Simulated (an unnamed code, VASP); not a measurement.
**One calculation of Re, two programs**

```xyz
2
Lattice="2.8521 0.0000 0.0000 -1.4261 2.4700 0.0000 0.0000 0.0000 4.5854" Properties=species:S:1:pos:R:3 pbc="T T T"
Re    0.0000    1.6467    1.1464
Re    1.4261    0.8233    3.4391
```

Alike in both runs: task single point; functional BLYP; k mesh 21 × 21 × 12; occupations fermi-dirac, width 0.1 eV; no spin polarisation.

|  | VASP | unnamed code |
| --- | --- | --- |
| version | VASP 6.6.1 | unnamed code |
| potentials or method | VASP PAW PBE potentials, release 64 (Re_sv_GW) | plane waves (420 eV) with PAW, scalar-relativistic |
| plane-wave cutoff (eV) | 560 | 420 |
| valence electrons in the cell | 30 | 30 |

The unnamed code gave:

```
pressure (GPa)                                                : -11.5
traceless stress, the component that is largest in VASP (GPa) : -0.10
```

Task: What did VASP give for the same quantities?

Result: Pressure (GPa): -11.5; traceless stress, the component that is largest in VASP (GPa): -0.17.

VASP's potentials were made for PBE, not for BLYP.

Neither program's run includes spin-orbit coupling.
